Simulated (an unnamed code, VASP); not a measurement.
Two plane-wave programs on Al2Te2O

```
CELL_PARAMETERS angstrom
3.57513 0.00000 0.00000
-1.78756 3.09615 0.00000
0.00000 0.00000 10.10723
ATOMIC_POSITIONS crystal
Al 0.33333 0.66667 0.11604
Al 0.66667 0.33333 0.88396
Te 0.33333 0.66667 0.71222
Te 0.66667 0.33333 0.28778
O 0.00000 0.00000 0.00000
```

Change from the starting cell: species swapped into the Nd2SO2 type (P-3m1, No. 164).

Alike in both runs: functional PBE; k mesh 12 × 12 × 4; occupations gaussian, width 0.1 eV; no spin polarisation.

The unnamed code relaxed the structure, and its values are those at the end. VASP's run is a single point on that final structure, the one shown.

```csv
,VASP,unnamed code
version,VASP 6.6.1,unnamed code
potentials or method,"VASP PAW PBE potentials, release 64 (Al, Te, O), cutoff 520 eV","scalar-relativistic, plane waves, PAW"
valence electrons in the cell,24,44
```

```csv
,VASP,unnamed code,unnamed code less VASP
gap on the k mesh at the Fermi level (eV),none,none,-
pressure (GPa),0.1,0.0,-0.06
rms of the force components (eV/Å),0.013,0.000,-0.0126
```

A gap of «none» marks a metal or a gap that the smearing closes. VASP's potentials hold 24 valence electrons a cell and the unnamed code's 44, so a difference there can come from the potentials and not from the codes.

Neither program's run includes spin-orbit coupling.

Time and hardware:

- unnamed code: 89 s of wall time on 1 thread of an Arm Neoverse V2, started by `dft run input.yaml --threads 1 --pin off --max-ram 2048MiB --backend cpu --events-out ev --progress --plain --runs-dir out`.

Each run was timed once on a host shared with other jobs, which can slow it. The unnamed code's time covers its whole relaxation, of 8 steps. The unnamed code was a development build. These times show the scale of the cost.
